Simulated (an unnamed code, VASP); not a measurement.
**LiSn2: VASP beside the unnamed code**

```
Li Sn
1.0
     5.08256    0.00000    0.00000
    -2.54128    4.40162    0.00000
     0.00000    0.00000    3.48192
Li Sn
1 2
Direct
  0.00000 0.00000 0.50000
  0.33333 0.66667 0.00000
  0.66667 0.33333 0.00000
```

Alike in both runs: task relaxation of cell and atoms; functional PBE; k mesh 6 × 6 × 6; occupations gaussian, width 0.1 eV; no spin polarisation.

|  | VASP | unnamed code |
| --- | --- | --- |
| version | VASP 6.6.1 | unnamed code |
| potentials or method | VASP PAW PBE potentials, release 64 (Li_sv, Sn_d) | scalar-relativistic, plane waves, PAW |
| plane-wave cutoff (eV) | 600 | 420 |
| valence electrons in the cell | 31 | 31 |

```tsv
	VASP	unnamed code	unnamed code less VASP
gap on the k mesh at the Fermi level, each at its own relaxed structure (eV)	none	none	-
relaxed volume (Å³/atom)	24.77	24.74	-0.029
relaxed length of the cell vector where the two differ most in proportion (Å)	3.154	3.146	-0.0084
```

A gap of «none» marks a metal or a gap that the smearing closes.

Noted on VASP's run: the cutoff is under 1.25 times that of the potentials, so the pressure is a little rough.

Cost of the runs:

- unnamed code: 3.6 s of wall time on 1 thread of an AMD EPYC 9R45 (Zen 5), started by `dft run input.yaml --threads 1 --pin off --max-ram 2560MiB --backend cpu --events-out ev --progress --plain --runs-dir out`.

Each run was timed once on a shared host, so it is rough. The unnamed code's time covers its whole relaxation, of 4 steps. The unnamed code was a development build. These times show the scale of the cost.
